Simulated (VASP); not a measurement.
TeWSe: single point with PBEsol+D3(BJ)

System: TeWSe, a slab with vacuum.

```
CELL_PARAMETERS angstrom
3.44398 0.00000 0.00000
-1.72199 2.98257 0.00000
0.00000 0.00000 25.30000
ATOMIC_POSITIONS crystal
Se 0.33333 0.66667 0.56172
W 0.66667 0.33333 0.62468
Te 0.33333 0.66667 0.69715
```

```
Program                : VASP 6.6.1
Task                   : single point
Functional             : PBEsol
Dispersion             : D3(BJ)
Potentials or basis    : VASP PAW PBE potentials, release 64 (Se, W_sv, Te)
Cutoff                 : 400 eV
k mesh                 : 12 × 12 × 1
Occupations            : gaussian, width 0.04 eV
Spin                   : no spin polarisation
Dipole correction      : yes
Further INCAR settings : ALGO = Normal; EDIFF = 1e-06; NBANDS = 20; NELMDL = -8
```

```yaml
Largest_force: 0.095 eV/Å
Band_gap_on_the_k_mesh: 1.26 eV
Dispersion_energy_per_atom: -0.310 eV
```

Forces on the atoms (eV/Å):
```
Se   0.000  0.000 -0.041
W    0.000  0.000 -0.054
Te   0.000  0.000  0.095
```

Levels at points of the mesh, in eV from the valence-band top:
| k point | band 10 | band 11 | band 12 | band 13 | band 14 | band 15 | band 16 | band 17 |
| --- | --- | --- | --- | --- | --- | --- | --- | --- |
| (0.00, 0.00, 0.00) | -2.05 | -0.95 | -0.95 | -0.06 | 2.88 | 2.88 | 3.66 | 3.66 |
| (0.50, 0.00, 0.00) | -2.80 | -1.80 | -0.85 | -0.67 | 2.04 | 2.32 | 3.18 | 4.12 |

Run time: 100 s on 1 thread of Intel Xeon 8481C, with other jobs on the host, peak memory 0.33 GiB.

Caveat: the PAW data sets were made with another functional, which shifts forces and pressure a little; spin-orbit coupling is left out, which moves the levels of the heavy elements.
